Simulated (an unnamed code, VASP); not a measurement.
# One calculation of MgSe, two programs

Contents of INCAR:

```
PREC = Accurate ; ENCUT = 600
EDIFF = 1E-6 ; ISMEAR = -1
SIGMA = 0.01 ; LREAL = False
LASPH = True ; NELM = 120
ALGO = Normal ; ISIF = 2
LWAVE = False ; LCHARG = False
GGA = PE ; NBANDS = 16
GGA_COMPAT = False
```

The input KPOINTS:

```
regular mesh
0
Gamma
  7 7 4
```

Contents of POSCAR:

```
MgSe
1.0
    4.1644133652      0.0000000000      0.0000000000
   -2.0822066826      3.6064877661      0.0000000000
    0.0000000000      0.0000000000      6.7245887279
Mg Se
2 2
Direct
    0.6666666667      0.3333333333      0.4983122400
    0.3333333333      0.6666666667      0.9983122400
    0.6666666667      0.3333333333      0.8766877600
    0.3333333333      0.6666666667      0.3766877600
```

Input for the unnamed code:

```yaml
crystal:
  lattice:
    - [4.1644133652, 0.0, 0.0]
    - [-2.0822066826, 3.6064877661, 0.0]
    - [0.0, 0.0, 6.7245887279]
  atoms:
    - { symbol: Mg, position: [0.6666666667, 0.3333333333, 0.49831224] }
    - { symbol: Mg, position: [0.3333333333, 0.6666666667, 0.99831224] }
    - { symbol: Se, position: [0.6666666667, 0.3333333333, 0.87668776] }
    - { symbol: Se, position: [0.3333333333, 0.6666666667, 0.37668776] }
kpoints:
  mp_grid: { grid: [7, 7, 4] }
  band_path:
    path:
      - [0.0, 0.0, 0.0]
      - [0.5, 0.0, 0.0]
      - [0.3333333333, 0.3333333333, 0.0]
      - [0.0, 0.0, 0.0]
      - [0.0, 0.0, 0.5]
      - [0.5, 0.0, 0.5]
      - [0.3333333333, 0.3333333333, 0.5]
      - [0.0, 0.0, 0.5]
      - [0.5, 0.0, 0.5]
    npoints: 5
scf:
  occupations: { method: fermi_dirac, width: 0.01 }
hamiltonian:
  xc: pbe
  pseudopotentials: { kind: all_electron, lapw: { basis_error: 0.0005 } }
output:
  forces: true
  stress: true
  eigenvalues: true
```

Change from the starting cell: volume scaled by 0.96.

Alike in both runs: task single point; functional PBE; k mesh 7 × 7 × 4; occupations fermi-dirac, width 0.01 eV; no spin polarisation.

|  | VASP | unnamed code |
| --- | --- | --- |
| version | VASP 6.6.1 | unnamed code |
| potentials or method | VASP PAW PBE potentials, release 64 (Mg, Se), cutoff 600 eV | all-electron LAPW, scalar-relativistic |

|  | VASP | unnamed code | unnamed code less VASP |
| --- | --- | --- | --- |
| gap on the k mesh at the Fermi level (eV) | 2.84 | 2.84 | +0.002 |
| pressure (GPa) | 3.3 | 3.3 | +0.03 |
| rms of the force components (eV/Å) | 0.009 | 0.009 | +0.0003 |

Atom by atom the forces differ by 0.000 eV/Å (rms over components). The unnamed code ran all-electron here, and VASP with PAW potentials.

How long it took:

- unnamed code: 37 s of wall time on 1 thread of an Intel Xeon Platinum 8488C (Sapphire Rapids), started by `dft run input.yaml --threads 1 --pin off --max-ram 6144MiB --backend cpu --events-out ev --progress --plain --runs-dir out`.

Each run was timed once on a shared host, so it is rough. A time includes anything else that the run computed. The unnamed code was a development build. These times show the scale of the cost.
